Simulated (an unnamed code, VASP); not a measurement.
# Two plane-wave programs on BaTiO3

INCAR

```
PREC     = Accurate       # precision mode
ENCUT    = 600            # plane-wave cutoff, eV
EDIFF    = 1E-6           # SCF threshold, eV
ISMEAR   = 0              # smearing method
SIGMA    = 0.01           # smearing width, eV
LREAL    = F              # projectors in reciprocal space
LASPH    = T              # aspherical terms in the spheres
NELM     = 120            # most SCF steps
ALGO     = Normal         # electronic algorithm
ISIF     = 2              # what is computed and relaxed
LWAVE    = F              # write WAVECAR
LCHARG   = F              # write CHGCAR
GGA      = PS             # functional
NBANDS   = 28             # bands
GGA_COMPAT= F
```

File KPOINTS:

```
Automatic mesh
0
Gamma
  10 10 10
```

POSCAR

```
BaTiO3
1.0
    3.9499389974      0.0000000000      0.0000000000
    0.0000000000      2.8289602217      2.8392882712
    0.0000000000     -2.8289602217      2.8392882712
Ba Ti O
1 1 3
Direct
    0.0000000000     -0.0009183983     -0.0009183983
    0.5000000000      0.5041863198      0.5041863198
    0.5000000000      0.9901430001      0.4937136352
    0.5000000000      0.4937136352      0.9901430001
    0.0000000000      0.4927754432      0.4927754432
```

Input for the unnamed code:

```yaml
crystal:
  lattice:
    - [3.9499389974, 0.0, 0.0]
    - [0.0, 2.8289602217, 2.8392882712]
    - [0.0, -2.8289602217, 2.8392882712]
  atoms:
    - { symbol: Ba, position: [0.0, -0.0009183983, -0.0009183983] }
    - { symbol: Ti, position: [0.5, 0.5041863198, 0.5041863198] }
    - { symbol: O, position: [0.5, 0.9901430001, 0.4937136352] }
    - { symbol: O, position: [0.5, 0.4937136352, 0.9901430001] }
    - { symbol: O, position: [0.0, 0.4927754432, 0.4927754432] }
basis:
  ecutwfc: 420
  xc_grid: 2
kpoints:
  mp_grid: { grid: [10, 10, 10] }
hamiltonian:
  xc: pbesol
  pseudopotentials: { kind: paw, paw: { folder: soft_1 } }
scf:
  occupations: { method: fixed }
output:
  forces: true
  stress: true
  eigenvalues: true
  polarization: {}
```

Change from the starting cell: polar distortion scaled by 0.40.

Alike in both runs: task single point; functional PBEsol; k mesh 10 × 10 × 10; no spin polarisation.

```csv
,VASP,unnamed code
version,VASP 6.6.1,unnamed code
potentials or method,"VASP PAW PBE potentials, release 64 (Ba_sv, Ti_sv, O)","scalar-relativistic, plane waves, PAW"
plane-wave cutoff (eV),600,420
occupations,"gaussian, width 0.01 eV",fixed
valence electrons in the cell,40,40
```

```csv
,VASP,unnamed code,unnamed code less VASP
gap on the k mesh at the Fermi level (eV),1.78,1.84,+0.068
least direct gap on the mesh (eV),1.96,1.98,+0.022
pressure (GPa),-0.3,-2.0,-1.74
"traceless stress, the component that is largest in VASP (GPa)",1.68,1.64,-0.044
rms of the force components (eV/Å),0.074,0.079,+0.0049
```

VASP's potentials were made for PBE, not for PBEsol, and the unnamed code warns of the same on its side. Atom by atom the forces differ by 0.007 eV/Å (rms over components).

Neither program's run includes spin-orbit coupling.

Run times:

- unnamed code: 11 s of wall time on 4 threads of an Intel Xeon 6975P-C (Granite Rapids), started by `dft run input.yaml --threads 4 --pin off --max-ram 10240MiB --backend cpu --events-out ev --progress --plain --runs-dir out`.

Each run was timed once on a host shared with other jobs, which can slow it. A time includes anything else that the run computed. The unnamed code was a development build. These times show the scale of the cost.
